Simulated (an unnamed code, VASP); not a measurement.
## Two plane-wave programs on Be3ZnTe4

```
Be Zn Te
1.0
     4.08498    0.00000    0.00000
     0.00000    4.08498    0.00000
     0.00000    0.00000   11.65674
Be Zn Te
3 1 4
Direct
  0.00000 0.00000 0.00000
  0.50000 0.50000 0.23958
  0.50000 0.50000 0.76042
  0.00000 0.00000 0.50000
  0.50000 0.00000 0.11962
  0.00000 0.50000 0.35772
  0.50000 0.00000 0.64228
  0.00000 0.50000 0.88038
```

Alike in both runs: functional PBE; k mesh 8 × 8 × 4; occupations gaussian, width 0.02 eV; no spin polarisation.

The unnamed code relaxed the structure, and its values are those at the end. VASP's run is a single point on that final structure, the one shown.

```csv
,VASP,unnamed code
version,VASP 6.6.1,unnamed code
potentials or method,"VASP PAW PBE potentials, release 64 (Be, Zn, Te), cutoff 520 eV","scalar-relativistic, plane waves, PAW"
valence electrons in the cell,42,82
```

|  | VASP | unnamed code | unnamed code less VASP |
| --- | --- | --- | --- |
| gap on the k mesh at the Fermi level (eV) | 1.95 | 1.96 | +0.011 |
| least direct gap on the mesh (eV) | 1.96 | 1.97 | +0.011 |
| pressure (GPa) | 0.1 | 0.0 | -0.12 |

VASP's potentials hold 42 valence electrons a cell and the unnamed code's 82, so a difference there can come from the potentials and not from the codes.

Spin-orbit coupling is off throughout.

Cost of the runs:

|  | unnamed code | VASP |
| --- | --- | --- |
| wall time | 103 s | not given |
| run on | 1 thread | 1 core |
| processor | Intel Xeon 6975P-C (Granite Rapids) | Intel Xeon 8259CL |
| launch command | `dft run input.yaml --threads 1 --pin off --max-ram 2560MiB --backend cpu --events-out ev --progress --plain --runs-dir out` | `mpirun -np 1 vasp_std > vasp.out` |

Each run was timed once on a host shared with other jobs, which can slow it. The unnamed code's time covers its whole relaxation, of 5 steps. The unnamed code was a development build.
